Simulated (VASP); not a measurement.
The system is Si3B.

```
Si B
1.0
     3.51218    0.00000    0.00000
    -1.75609    3.04164    0.00000
     0.00000    0.00000    5.07196
Si B
3 1
Direct
  0.50000 0.00000 0.06135
  0.00000 0.50000 0.06135
  0.50000 0.50000 0.06135
  0.00000 0.00000 0.02573
```

The cell was generated, and may not be a known phase.

* Program: VASP 6.6.1
* Task: relaxation of cell and atoms
* Functional: PBE
* Potentials or basis: VASP PAW PBE potentials, release 64 (Si, B)
* Cutoff: 500 eV
* k mesh: 6 × 6 × 4
* Occupations: gaussian, width 0.2 eV
* Spin: no spin polarisation

At the start: pressure 194.6 GPa; volume 13.55 Å³/atom.

**Question.** Where does the relaxation end?

**Answer.** Over 15 steps the energy falls by 5370.0 meV/atom and the volume is 23.25 Å³/atom (+71.6 %); space group P6mm (No. 183, to 0.1 Å) before, P6/mmm (No. 191, to 0.1 Å).

Step by step:
```csv
step,energy change (eV),largest force (eV/Å),pressure (GPa),volume (Å³)
1,0.0000,1.1107,194.58,54.18
2,-10.4221,0.1135,-5.44,260.04
3,-12.0029,0.1446,-6.39,229.57
4,-13.6287,0.1695,-7.30,202.94
5,-20.4446,0.2853,-8.22,116.70
6,-20.6359,0.6080,16.22,82.48
7,-21.3016,0.5366,-3.70,101.93
8,-21.4123,0.5709,0.12,95.02
9,-21.4125,0.5761,-0.40,95.95
10,-21.4306,0.5033,-0.41,95.67
11,-21.4680,0.2342,-0.49,94.81
12,-21.4593,0.3497,-0.79,93.09
13,-21.4779,0.0229,-0.61,94.06
14,-21.4774,0.0415,0.50,91.80
15,-21.4800,0.0318,-0.07,93.00
```

Final structure:
```xyz
4
Lattice="4.6617 0.0000 0.0000 -2.3308 4.0371 0.0000 0.0000 0.0000 4.9417" Properties=species:S:1:pos:R:3 pbc="T T T"
Si    0.0000    4.0371    0.2567
Si    3.4963    2.0186    0.2567
Si    1.1654    2.0186    0.2567
B     0.0000    0.0000    0.2665
```

Caveat: the volume moved by over 15 % at a fixed basis, so the end points are rough; an odd number of electrons without spin polarisation forces a metal; a magnetic or distorted state may lie lower.

The PBE cell relaxation behind this (4 atoms in its input) took 4 min of wall time on one MPI rank of Intel Xeon 8481C. The command was `mpirun -np 1 vasp_std > vasp.out`. The host was shared with other jobs.
